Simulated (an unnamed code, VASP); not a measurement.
BeB3P2 in VASP and in the unnamed code

```
Be B P
1.0
     3.10842    1.79465    2.40024
    -3.10842    1.79465    2.40024
     0.00000   -3.58930    2.40024
Be B P
1 3 2
Cartesian
  0.0000 0.0000 3.6004
  -1.5542 0.8973 1.2001
  1.5542 0.8973 1.2001
  0.0000 -1.7946 1.2001
  0.0000 0.0000 5.6528
  0.0000 0.0000 1.5479
```

Alike in both runs: task relaxation of cell and atoms; functional PBE; k mesh 12 × 12 × 12; occupations gaussian, width 0.1 eV; no spin polarisation.

|  | VASP | unnamed code |
| --- | --- | --- |
| version | VASP 6.6.1 | unnamed code |
| potentials or method | VASP PAW PBE potentials, release 64 (Be, B, P) | scalar-relativistic, plane waves, PAW |
| plane-wave cutoff (eV) | 600 | 420 |
| valence electrons in the cell | 21 | 21 |

|  | VASP | unnamed code | unnamed code less VASP |
| --- | --- | --- | --- |
| gap on the k mesh at the Fermi level, each at its own relaxed structure (eV) | none | none | - |
| relaxed volume (Å³/atom) | 13.35 | 13.38 | +0.022 |
| relaxed length of the cell vector where the two differ most in proportion (Å) | 4.314 | 4.317 | +0.0025 |

A gap of «none» marks a metal or a gap that the smearing closes.

How long it took:

- unnamed code: 79 s of wall time on 1 thread of an Arm Neoverse V1, started by `dft run input.yaml --threads 1 --pin off --max-ram 2048MiB --backend cpu --events-out ev --progress --plain --runs-dir out`.

Each time is that of a single run on a host shared with other jobs, which can slow it. The unnamed code's time covers its whole relaxation, of 4 steps. The unnamed code was a development build.
